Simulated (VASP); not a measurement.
Here is a VASP 6.6.1 calculation.

INCAR

```
ALGO = Normal
EDIFF = 1E-6
ENCUT = 500
GGA = PE
GGA_COMPAT = F
ISIF = 2
ISMEAR = -1
LASPH = T
LCHARG = F
LREAL = F
LWAVE = F
NBANDS = 14
NELM = 120
PREC = Accurate
SIGMA = 0.08
```

File KPOINTS:

```
k-points
0
Gamma
  14 14 14
```

POSCAR

```
Cl
1.0
    0.0000000000      3.1809943143      3.1809943143
    3.1809943143      0.0000000000      3.1809943143
    3.1809943143      3.1809943143      0.0000000000
Cl
2
Direct
    0.0000000000      0.0000000000      0.0000000000
    0.2500000000      0.2500000000      0.2500000000
```

Potentials or basis: VASP PAW PBE potentials, release 64 (Cl).

Run with:

```sh
$ cat potpaw_PBE.64/Cl/POTCAR > POTCAR
$ mpirun -np 1 vasp_std > vasp.out
```

(1) Estimate the pressure.

(2) What does it give for the band gap on the k mesh?

Results:

(1) 0.9 GPa.

(2) zero (bands 7 and 8 overlap by 1.28 eV).

Cost: the PBE single point behind this (2 atoms in its input) took 65 s of wall time on one MPI rank of Intel Xeon 8481C. The host was shared with other jobs, which can slow a run.
